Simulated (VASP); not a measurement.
Set up this calculation in VASP 6.6.1, as the native input.

```yaml
Task: single point
Functional: PBE
Potentials_or_basis: VASP PAW PBE potentials, release 64 (Mg, O)
Cutoff: 600 eV
k_mesh: 4 × 4 × 4
Occupations: gaussian, width 0.2 eV
Spin: no spin polarisation
Dipole_correction: no
Further_INCAR_settings: ALGO = Normal; EDIFF = 1e-06; NBANDS = 29
```

The structure of Mg3O2 lies in POSCAR:

```
Mg3O2
1.0
   -3.1699385205      3.1699385205      3.7303351689
    3.1699385205     -3.1699385205      3.7303351689
    3.1699385205      3.1699385205     -3.7303351689
Mg O
6 4
Direct
    0.2500000000      0.2500000000      0.0000000000
    0.7500000000      0.7500000000      0.0000000000
    0.3509801434      0.8509801434      0.2019602867
    0.6490198566      0.1490198566      0.7980397133
    0.8509801434      0.6490198566      0.5000000000
    0.1490198566      0.3509801434      0.5000000000
    0.7500000000      0.2500000000      0.5000000000
    0.2500000000      0.7500000000      0.5000000000
    0.0000000000      0.0000000000      0.0000000000
    0.5000000000      0.5000000000      0.0000000000
```

The cell was generated, and may not be a known phase.

One way to write it, as run:

INCAR

```
ALGO = Normal
EDIFF = 1E-6
ENCUT = 600
GGA = PE
GGA_COMPAT = F
ISIF = 2
ISMEAR = 0
LASPH = T
LCHARG = T
LELF = T
LREAL = F
LVHAR = T
LWAVE = F
NBANDS = 29
NELM = 120
PREC = Accurate
SIGMA = 0.2
```

KPOINTS

```
k-points
0
Gamma
  4 4 4
```

Potentials or basis: VASP PAW PBE potentials, release 64 (Mg, O).

Run with:

```sh
$ cat potpaw_PBE.64/Mg/POTCAR potpaw_PBE.64/O/POTCAR > POTCAR
$ mpirun -np 1 vasp_std > vasp.out
```

It gave:

```json
{
 "Pressure": "-0.2 GPa",
 "Largest force": "0.022 eV/Å",
 "Band gap on the k mesh": "zero (bands 18 and 19 overlap by 0.77 eV)"
}
```

Caveat: semilocal functionals underestimate gaps, and a narrow one can read as zero.

Run time: 67 s on 1 thread of Intel Xeon 8481C (shared host), peak memory 0.33 GiB.
